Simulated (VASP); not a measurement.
Write the native input for VASP 6.6.1 that does the following.

| Item | Value |
| --- | --- |
| Task | relaxation of cell and atoms |
| Functional | PBE |
| Potentials or basis | VASP PAW PBE potentials, release 64 (Rb_sv, Pr_3, Sn_d), 4f in core |
| Cutoff | 500 eV |
| k mesh | 4 × 4 × 1 |
| Occupations | gaussian, width 0.2 eV |
| Spin | no spin polarisation |
| Dipole correction | no |
| Further INCAR settings | ALGO = Normal; EDIFF = 1e-07; IBRION = 2; EDIFFG = -0.025; NSW = 80; ISIF = 3 |

The structure of RbPrSn lies in POSCAR:

```
RbPrSn
1.0
    4.7498985179     -0.0668253824     -0.0421926679
   -0.0668253824      4.7114894609      0.0196316474
   -0.1735236186      0.0807380681     19.4326580443
Rb Pr Sn
4 4 4
Direct
   -0.0159274647      0.0014199613     -0.0034575036
   -0.0123611296      0.0086805010      0.4990221616
    0.5063223664      0.5007437087      0.0034663369
    0.5007051991      0.5075233953      0.4930994316
    0.5003281736      0.9963676209      0.3100813663
    0.5289266901      0.9975426166      0.8149162078
    0.9921139842      0.4929997826      0.1888448966
    0.9873746177      0.5130561335      0.6912081772
    0.4948534996      1.0017894861      0.1504212011
    0.5148643011      0.9932058215      0.6536755894
    1.0040605440      0.5004376539      0.3483552522
    0.9987392184      0.4862333186      0.8503668829
```

The input as run:

INCAR

```
SYSTEM = RbPrSn
PREC = Accurate ; ENCUT = 500
EDIFF = 1E-7 ; ISMEAR = 0
SIGMA = 0.2 ; LREAL = .FALSE.
LASPH = .TRUE. ; NELM = 200
ALGO = Normal ; ISIF = 3
LWAVE = .FALSE. ; LCHARG = .FALSE.
GGA = PE ; IBRION = 2
NSW = 80 ; EDIFFG = -0.025
GGA_COMPAT = .FALSE. ; NELMIN = 4
LMAXMIX = 6
```

KPOINTS

```
regular mesh
0
G
  4 4 1
  0 0 0
```

Potentials or basis: VASP PAW PBE potentials, release 64 (Rb_sv, Pr_3, Sn_d), 4f in core.

Launch:

```console
$ cat potpaw_PBE.64/Rb_sv/POTCAR potpaw_PBE.64/Pr_3/POTCAR potpaw_PBE.64/Sn_d/POTCAR > POTCAR
$ mpirun -np 1 vasp_std > vasp.out
```

It gave:

* Relaxed volume: 37.15 Å³/atom
* Relaxed cell: a = 4.769 Å, b = 4.767 Å, c = 19.612 Å, α = 90.00°, β = 90.13°, γ = 89.96°
* Space group after relaxing (to 0.1 Å): P4_2/nmc (No. 137)
* Energy gained by relaxing: 16.1 meV/atom
* Ionic steps: 16
* Pressure after relaxing: 0.0 GPa
* Largest force after relaxing: 0.023 eV/Å
* Band gap on the k mesh: zero (bands 68 and 69 overlap by 0.34 eV)

Caveat: spin-orbit coupling is left out, which moves the levels of the heavy elements; the 4f electrons are frozen in the core, so they carry no moment and show no levels.

It took 54 min on 1 thread of Intel(R) Xeon(R) 6975P-C (Granite Rapids), with other jobs on the host, peak memory 0.68 GiB.
